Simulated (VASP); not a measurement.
# Ac2Se (P3m1) in VASP: single point with LDA

Aim: the single point of Ac2Se with LDA.

Program: VASP 6.6.1. These are calculated values, not measurements. Logs are shortened: lines on timing, memory, paths and dates and some standing lists are left out, and cuts for length are marked.

### Step 1. The cell of the first run

The structure is trigonal, space group P3m1 (No. 156). Conventional cell: a = 4.166 Å, b = 4.166 Å, c = 7.271 Å, α = 90.00°, β = 90.00°, γ = 120.00°. Ac (site symmetry 3m) has 3 Se at 2.97 Å within 3.9 Å. Within 4.2 Å of Ac (site symmetry 3m) lie 3 Se at 3.22 Å and 9 Ac at 4.16 to 4.17 Å. Within 3.9 Å of Se (site symmetry 3m) lie 6 Ac at 2.97 to 3.22 Å.

### Step 2. Single point, LDA (atom 3 (Se) moved 0.2 Å along z)

INCAR reads:

```
SYSTEM = Ac2Se
ALGO = Normal
EDIFF = 1E-7
ENCUT = 520
ISIF = 2
ISMEAR = 0
LASPH = .True.
LCHARG = .False.
LREAL = .False.
LWAVE = .False.
NBANDS = 21
NELM = 100
PREC = Accurate
SIGMA = 0.05
```

KPOINTS reads:

```
k-points
0
Gamma
  8 8 4
  0 0 0
```

POSCAR reads:

```
Ac2Se
1.0
    4.1658520218      0.0000000000      0.0000000000
   -2.0829260109      3.6077336793      0.0000000000
    0.0000000000      0.0000000000      7.2708384070
Ac Se
2 1
Direct
    0.3333333333      0.6666666667      0.2670019619
    0.6666666667      0.3333333333      0.7329980381
    0.0000000000      0.0000000000      0.0275071441
```

Potentials or basis: VASP PAW LDA potentials, release 64 (Ac, Se).

Launch:

```bash
cat potpaw_LDA.64/Ac/POTCAR potpaw_LDA.64/Se/POTCAR > POTCAR
mpirun -np 1 vasp_std > vasp.out
```

OUTCAR:

```text
SYSTEM = Ac2Se
   EDIFF = 1E-7
   ENCUT = 520
   ISIF = 2
   ISMEAR = 0
   LASPH = .True.
   LREAL = .False.
   NELM = 100
   PREC = Accurate

 ion  position               nearest neighbor table
   1  0.333  0.667  0.267-   3 2.97   3 2.97   3 2.97
   2  0.667  0.333  0.733-   3 3.22   3 3.22   3 3.22
   3  0.000  0.000  0.028-   1 2.97   1 2.97   1 2.97   2 3.22   2 3.22   2 3.22

  LATTYP: Found a hexagonal cell.
 ALAT       =     4.1658520218
 C/A-ratio  =     1.7453424579

  Lattice vectors:

 A1 = (   4.1658520218,   0.0000000000,   0.0000000000)
 A2 = (  -2.0829260109,   3.6077336793,   0.0000000000)
 A3 = (   0.0000000000,   0.0000000000,   7.2708384070)

Analysis of symmetry for initial positions (statically):
=====================================================================
 Subroutine PRICEL returns:
 Original cell was already a primitive cell.

 Routine SETGRP: Setting up the symmetry group for a
 hexagonal supercell.

 Subroutine GETGRP returns: Found  6 space group operations
 (whereof  6 operations were pure point group operations)
 out of a pool of 24 trial point group operations.

The static configuration has the point symmetry C_3v.

Analysis of symmetry for dynamics (positions and initial velocities):
=====================================================================
 Subroutine PRICEL returns:
 Original cell was already a primitive cell.

 Routine SETGRP: Setting up the symmetry group for a
 hexagonal supercell.

 Subroutine GETGRP returns: Found  6 space group operations
 (whereof  6 operations were pure point group operations)
 out of a pool of 24 trial point group operations.

The dynamic configuration has the point symmetry C_3v.

 Subroutine INISYM returns: Found  6 space group operations
 (whereof  6 operations are pure point group operations),
 and found     1 'primitive' translations

----------------------------------------------------------------------------------------

                                     Primitive cell

  volume of cell :     109.2755

  direct lattice vectors                    reciprocal lattice vectors
     4.165852022  0.000000000  0.000000000     0.240046933  0.138591161  0.000000000
    -2.082926011  3.607733679  0.000000000     0.000000000  0.277182322  0.000000000
     0.000000000  0.000000000  7.270838407     0.000000000  0.000000000  0.137535721

  length of vectors
     4.165852022  4.165852022  7.270838407     0.277182322  0.277182322  0.137535721

  position of ions in fractional coordinates (direct lattice)
     0.333333333  0.666666667  0.267001962
     0.666666667  0.333333333  0.732998038
     0.000000000  0.000000000  0.027507144

  ion indices of the primitive-cell ions
   primitive index   ion index
                 1           1
                 2           2
                 3           3

----------------------------------------------------------------------------------------

 KPOINTS: k-points

Automatic generation of k-mesh.
 Grid dimensions read from file:
 generate k-points for:    8    8    4

 Generating k-lattice:

  Cartesian coordinates                     Fractional coordinates (reciprocal lattice)
     0.030005867  0.017323895  0.000000000     0.125000000  0.000000000  0.000000000
     0.000000000  0.034647790  0.000000000     0.000000000  0.125000000  0.000000000
     0.000000000  0.000000000  0.034383930     0.000000000  0.000000000  0.250000000

  Length of vectors
     0.034647790  0.034647790  0.034383930

  Shift w.r.t. Gamma in fractional coordinates (k-lattice)
     0.000000000  0.000000000  0.000000000

 Subroutine IBZKPT returns following result:
 ===========================================

 Found     35 irreducible k-points:

 Following reciprocal coordinates:
            Coordinates               Weight
  0.000000  0.000000  0.000000      1.000000
  0.125000  0.000000  0.000000      6.000000
  0.250000  0.000000  0.000000      6.000000
  0.375000  0.000000  0.000000      6.000000
  0.500000  0.000000  0.000000      3.000000
  0.125000  0.125000  0.000000      6.000000
[... 16 lines left out ...]
 -0.125000  0.500000  0.250000     12.000000
  0.250000  0.250000  0.250000     12.000000
 [... further k-points ...]
   k-points           NKPTS =     35   k-points in BZ     NKDIM =     35   number of bands    NBANDS=     21
   number of dos      NEDOS =    301   number of ions     NIONS =      3
   total plane-waves  NPLWV =  55296
   dimension x,y,z NGX =    32 NGY =   32 NGZ =   54
   dimension x,y,z NGXF=    64 NGYF=   64 NGZF=  108
   ions per type =               2   1
   NGX,Y,Z   is equivalent  to a cutoff of  12.77, 12.77, 12.35 a.u.
   NGXF,Y,Z  is equivalent  to a cutoff of  25.54, 25.54, 24.69 a.u.
 SYSTEM =  Ac2Se
   PREC   = accura    normal or accurate (medium, high low for compatibility)
   ISTART =      0    job   : 0-new  1-cont  2-samecut
   ICHARG =      2    charge: 1-file 2-atom 10-const
   ISPIN  =      1    spin polarized calculation?
   LNONCOLLINEAR =      F non collinear calculations
   LSORBIT =      F    spin-orbit coupling
   LASPH  =      T    aspherical Exc in radial PAW
   ENCUT  =  520.0 eV  38.22 Ry    6.18 a.u.   7.75  7.75 13.52*2*pi/ulx,y,z
   NELM   =    100;   NELMIN=  2; NELMDL= -5     # of ELM steps
   EDIFF  = 0.1E-06   stopping-criterion for ELM
   LREAL  =      F    real-space projection
   EDIFFG = 0.1E-05   stopping-criterion for IOM
   NSW    =      0    number of steps for IOM
   IBRION =     -1    ionic relax: 0-MD 1-quasi-New 2-CG
   NFREE  =      0    steps in history (QN), initial steepest desc. (CG)
   ISIF   =      2    stress and relaxation
   ISYM   =      2    0-nonsym 1-usesym 2-fastsym
   POTIM  = 0.5000    time-step for ionic-motion
   TEBEG  =    0.0;   TEEND  =   0.0 temperature during run
   PSTRESS=    0.0 pullay stress
   NELECT =      28.0000    total number of electrons
   NUPDOWN=      -1.0000    fix difference up-down
   EMIN   =  10.00;   EMAX   =-10.00  energy-range for DOS
   EFERMI =   0.00;   METHOD = LEGACY
   ISMEAR =     0;   SIGMA  =   0.05  broadening in eV -4-tet -1-fermi 0-gaus
   EFERMI_NEDOS =   21; number of points for ismear=-14 and -15
   IALGO  =     38    algorithm
   IMIX   =      4    mixing-type and parameters
     AMIX     =   0.40;   BMIX     =  1.00
     AMIX_MAG =   1.60;   BMIX_MAG =  1.00
  volume/ion in A,a.u.               =      36.43       245.81
  Fermi-wavevector in a.u.,A,eV,Ry     =   1.039808  1.964953 14.710634  1.081201
  Thomas-Fermi vector in A             =   2.174355
   LORBIT       =      0    0 simple, 1 ext, 2 COOP (PROOUT), +10 PAW based schemes
   GGA     = CA    functional components
   LHFCALC =     F    Hartree Fock is set to
   AEXX    =    0.0000 exact exchange contribution
   IVDW    =     0    specifies the selected vdW correction
   LEPSILON=     F    determine dielectric tensor
   LRPA    =     F    only Hartree local field effects (RPA)
 non-spin polarized calculation
 Gauss-broadening in eV      SIGMA  =   0.05
  energy-cutoff  :      520.00
  volume of cell :      109.28
 maximum number of plane-waves:      2973
 NGX is ok and might be reduce to    32
   NGX = 15   NGY = 15   NGZ = 27

 number of electron      28.0000001 magnetization

 Free energy of the ion-electron system (eV)
  ---------------------------------------------------
  ext. energy  EPLUGINS =         0.00000000
  ---------------------------------------------------
  free energy    TOTEN  =       -16.59671100 eV

  energy without entropy =      -16.59172662  energy(sigma->0) =      -16.59421881

 E-fermi :   6.1195     XC(G=0):  -9.7338

 val. band max:        6.1095712911   @ k =   0.2500   0.2500   0.2500
 cond. band min:       6.1514622467   @ k =   0.3750   0.2500   0.2500
 fundamental gap:      0.0418909556
 Fermi energy:         6.1195166006

 k-point     1 :       0.0000    0.0000    0.0000
  band No.  band energies     occupation
      1     -29.5109      2.00000
      2     -29.2954      2.00000
      3     -10.3304      2.00000
      4      -9.0543      2.00000
      5      -8.9701      2.00000
      6      -8.9701      2.00000
[... 13 lines left out ...]
     20       8.1922      0.00000
     21       8.1922      0.00000

 k-point     2 :       0.1250    0.0000    0.0000
  band No.  band energies     occupation
      1     -29.5053      2.00000
      2     -29.2896      2.00000
      3     -10.2692      2.00000
      4      -9.1424      2.00000
      5      -9.0870      2.00000
      6      -9.0050      2.00000
[... 13 lines left out ...]
     20       8.5850      0.00000
     21       8.8337      0.00000

 k-point     3 :       0.2500    0.0000    0.0000
  band No.  band energies     occupation
      1     -29.4920      2.00000
      2     -29.2757      2.00000
      3     -10.1397      2.00000
      4      -9.4549      2.00000
      5      -9.3369      2.00000
      6      -9.0853      2.00000
[... 13 lines left out ...]
     20       9.0380      0.00000
     21       9.4117      0.00000

 k-point     4 :       0.3750    0.0000    0.0000
  band No.  band energies     occupation
      1     -29.4785      2.00000
      2     -29.2617      2.00000
      3     -10.1475      2.00000
      4      -9.5764      2.00000
      5      -9.5148      2.00000
      6      -9.1615      2.00000
[... 13 lines left out ...]
     20       9.2911      0.00000
     21       9.3194      0.00000

 k-point     5 :       0.5000    0.0000    0.0000
  band No.  band energies     occupation
      1     -29.4730      2.00000
      2     -29.2559      2.00000
      3     -10.2150      2.00000
      4      -9.6658      2.00000
      5      -9.4046      2.00000
      6      -9.1921      2.00000
[... 13 lines left out ...]
     20       9.7916      0.00000
     21       9.8420      0.00000
[... 382 lines left out ...]
     20       9.1913      0.00000
     21       9.6350      0.00000

 k-point    22 :       0.3750    0.1250    0.2500
  band No.  band energies     occupation
      1     -29.4729      2.00000
      2     -29.2560      2.00000
      3     -10.1645      2.00000
      4      -9.6853      2.00000
      5      -9.4107      2.00000
      6      -9.2140      2.00000
[... 13 lines left out ...]
     20       9.6139      0.00000
     21       9.7418      0.00000

 k-point    23 :      -0.1250    0.5000    0.2500
  band No.  band energies     occupation
      1     -29.4729      2.00000
      2     -29.2560      2.00000
      3     -10.2011      2.00000
      4      -9.6545      2.00000
      5      -9.3403      2.00000
      6      -9.2503      2.00000
[... 13 lines left out ...]
     20       9.6580      0.00000
     21      10.0056      0.00000

 k-point    24 :       0.2500    0.2500    0.2500
  band No.  band energies     occupation
      1     -29.4729      2.00000
      2     -29.2560      2.00000
      3     -10.1195      2.00000
      4      -9.6127      2.00000
      5      -9.3952      2.00000
      6      -9.3144      2.00000
[... 13 lines left out ...]
     20       9.6442      0.00000
     21       9.8868      0.00000

 [... further k-points ...]

------------------------ aborting loop because EDIFF is reached ----------------------------------------

  FORCE on cell =-STRESS in cart. coord.  units (eV):
  Direction    XX          YY          ZZ          XY          YZ          ZX
  --------------------------------------------------------------------------------------
  -------------------------------------------------------------------------------------
  Total        0.5508823      0.5508823      0.1790059      0.0000000      0.0000000      0.0000000
  in kB        8.0769347      8.0769347      2.6245519      0.0000000      0.0000000      0.0000000
  external PRESSURE =       6.2594737 kB  Pullay stress =       0.0000000 kB

 VOLUME and BASIS-vectors are now :
 -----------------------------------------------------------------------------
  energy-cutoff  :      520.00
  volume of cell :      109.28
      direct lattice vectors                 reciprocal lattice vectors
     4.165852022  0.000000000  0.000000000     0.240046933  0.138591161  0.000000000
    -2.082926011  3.607733679  0.000000000     0.000000000  0.277182322  0.000000000
     0.000000000  0.000000000  7.270838407     0.000000000  0.000000000  0.137535721

 POSITION                                       TOTAL-FORCE (eV/Angst)
 -----------------------------------------------------------------------------------
     -0.00000      2.40516      1.94133         0.000000      0.000000      0.795803
      2.08293      1.20258      5.32951        -0.000000     -0.000000      0.591934
      0.00000      0.00000      0.20000         0.000000     -0.000000     -1.387737
 -----------------------------------------------------------------------------------
    total drift:                                0.000000      0.000000     -0.000162

  FREE ENERGIE OF THE ION-ELECTRON SYSTEM (eV)
  ---------------------------------------------------
  free  energy   TOTEN  =       -16.5967110006 eV

  energy  without entropy=      -16.5917266224  energy(sigma->0) =      -16.59421881
```

Run time: 54 s. Hardware: 1 thread of Intel Xeon Platinum 8375C at 2.90GHz (Ice Lake), shared host; peak memory 0.24 GiB.

What came out:

| Item | Value |
| --- | --- |
| Free energy | -16.5967 eV |
| Pressure | 0.6 GPa |
| Largest force | 1.388 eV/Å |
| Band gap on the k mesh | zero (bands 14 and 15 overlap by 0.29 eV) |

Forces in eV/Å, atoms in the order of the input:
```
Ac   0.000  0.000  0.796
Ac   0.000  0.000  0.592
Se   0.000  0.000 -1.388
```

Stress tensor (GPa, compression positive):
```
0.81 0.00 0.00
0.00 0.81 0.00
0.00 0.00 0.26
```

Caveat: the cell differs from its parent crystal (atom 3 (Se) moved 0.2 Å along z); spin-orbit coupling is left out, which moves the levels of the heavy elements; forces of over 1 eV/Å act on the atoms, so gaps and moduli don't describe the material at rest.

The gap in the log of VASP goes by the Fermi energy; the results here count the filled bands.